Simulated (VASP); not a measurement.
Runs of VASP 6.6.1 on C. The structure is that of space group Fd-3m (No. 227), or close to it. The cells are those of the table. 

| cell | gap on the mesh (eV) | pressure (GPa) |
| --- | --- | --- |
| a = 2.572 Å, angles 60.0°, 2 atoms | (b) | -20.8 |
| a = 2.471 Å, angles 60.0°, 2 atoms | 4.27 | 32.9 |
| a = 2.497 Å, angles 60.0°, 2 atoms | (a) | 16.7 |
| a = 2.547 Å, angles 60.0°, 2 atoms | 4.07 | -10.0 |
| a = 2.522 Å, angles 60.0°, 2 atoms | 4.13 | 2.4 |

Alike in all rows: task electric field gradients; level PBE; potentials or basis VASP PAW PBE potentials, release 64 (C); no spin polarisation; k mesh 16 × 16 × 16; cutoff (eV) 520; smearing fermi-dirac 0.03 eV.

Task: Estimate the missing entries.

Result: (a) 4.20; (b) 4.01.

Caveats: the cell stands under tension (at least some runs); the cell stands under pressure (at least some runs).

A k mesh can miss the band edges.

Timing: 5 timed runs behind this (inputs of 2 atoms) took 14 to 17 s of wall time each (median 17 s), on one MPI rank of AMD EPYC 7R13 (Zen 3). Launch command: `mpirun -np 1 vasp_std > vasp.out`. The hosts were shared with other jobs.
